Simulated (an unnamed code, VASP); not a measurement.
**Mg2HO2 in VASP and in the unnamed code**

File INCAR:

```
PREC     = Accurate       # precision mode
ENCUT    = 520            # plane-wave cutoff, eV
EDIFF    = 1E-6           # SCF threshold, eV
ISMEAR   = 0              # smearing method
SIGMA    = 0.05           # smearing width, eV
LREAL    = False          # projectors in reciprocal space
LASPH    = True           # aspherical terms in the spheres
NELM     = 120            # most SCF steps
ALGO     = Normal         # electronic algorithm
ISIF     = 2              # what is computed and relaxed
LWAVE    = False          # write WAVECAR
LCHARG   = False          # write CHGCAR
LDIPOL   = True         
IDIPOL   = 3            
DIPOL    = 0.5 0.5 0.238
GGA      = PE             # functional
IVDW     = 12             # dispersion correction
NBANDS   = 28             # bands
GGA_COMPAT= False        
NELMDL   = -8
```

The input KPOINTS:

```
regular mesh
0
Gamma
  6 6 1
```

Contents of POSCAR:

```
Mg2HO2
1.0
    6.5890342344      0.0000000000      0.0000000000
   -3.2945171172      5.7062710334      0.0000000000
    0.0000000000      0.0000000000     18.0000000000
Mg O H
4 4 2
Direct
    0.1666666667      0.3333333333      0.2222222222
    0.1666666667      0.8333333333      0.2222222222
    0.6666666667      0.3333333333      0.2222222222
    0.6666666667      0.8333333333      0.2222222222
    0.3333333333      0.1666666667      0.2222222222
    0.3333333333      0.6666666667      0.2222222222
    0.8333333333      0.1666666667      0.2222222222
    0.8333333333      0.6666666667      0.2222222222
    0.9510935760      0.9510897949      0.3005555556
    0.5489064240      0.5489102051      0.3005555556
```

Input for the unnamed code:

```yaml
crystal:
  lattice:
    - [6.5890342344, 0.0, 0.0]
    - [-3.2945171172, 5.7062710334, 0.0]
    - [0.0, 0.0, 18.0]
  atoms:
    - { symbol: Mg, position: [0.1666666667, 0.3333333333, 0.2222222222] }
    - { symbol: Mg, position: [0.1666666667, 0.8333333333, 0.2222222222] }
    - { symbol: Mg, position: [0.6666666667, 0.3333333333, 0.2222222222] }
    - { symbol: Mg, position: [0.6666666667, 0.8333333333, 0.2222222222] }
    - { symbol: O, position: [0.3333333333, 0.1666666667, 0.2222222222] }
    - { symbol: O, position: [0.3333333333, 0.6666666667, 0.2222222222] }
    - { symbol: O, position: [0.8333333333, 0.1666666667, 0.2222222222] }
    - { symbol: O, position: [0.8333333333, 0.6666666667, 0.2222222222] }
    - { symbol: H, position: [0.951093576, 0.9510897949, 0.3005555556] }
    - { symbol: H, position: [0.548906424, 0.5489102051, 0.3005555556] }
basis:
  ecutwfc: 420
kpoints:
  mp_grid: { grid: [6, 6, 1] }
hamiltonian:
  xc: pbe
  pseudopotentials: { kind: paw, paw: { folder: soft_1 } }
  dispersion: d3bj
scf:
  occupations: { method: gaussian, width: 0.05 }
output:
  forces: true
  eigenvalues: true
efield:
  axis: 3
  dipole_correction: true
  ramp_width: 0.04
```

Alike in both runs: task single point; functional PBE; dispersion D3(BJ); k mesh 6 × 6 × 1; occupations gaussian, width 0.05 eV; no spin polarisation.

```csv
,VASP,unnamed code
version,VASP 6.6.1,unnamed code
potentials or method,"VASP PAW PBE potentials, release 64 (Mg, O, H)","scalar-relativistic, plane waves, PAW"
plane-wave cutoff (eV),520,420
valence electrons in the cell,34,66
```

|  | VASP | unnamed code | unnamed code less VASP |
| --- | --- | --- | --- |
| gap on the k mesh at the Fermi level (eV) | 0.04 | 0.04 | +0.002 |
| least direct gap on the mesh (eV) | 0.16 | 0.16 | +0.001 |
| rms of the force components (eV/Å) | 0.254 | 0.250 | -0.0038 |

Atom by atom the forces differ by 0.005 eV/Å (rms over components). VASP's potentials hold 34 valence electrons a cell and the unnamed code's 66, so a difference there can come from the potentials and not from the codes. The unnamed code's warnings: structure snapped to symmetry.

How long it took:

- unnamed code: 11 s of wall time on 1 thread of an AMD EPYC 9R45 (Zen 5), started by `dft run input.yaml --threads 1 --pin off --max-ram 3072MiB --backend cpu --events-out ev --progress --plain --runs-dir out`.

Each time is that of a single run on a host shared with other jobs, which can slow it. A run may also have computed things that aren't shown. The unnamed code was a development build.
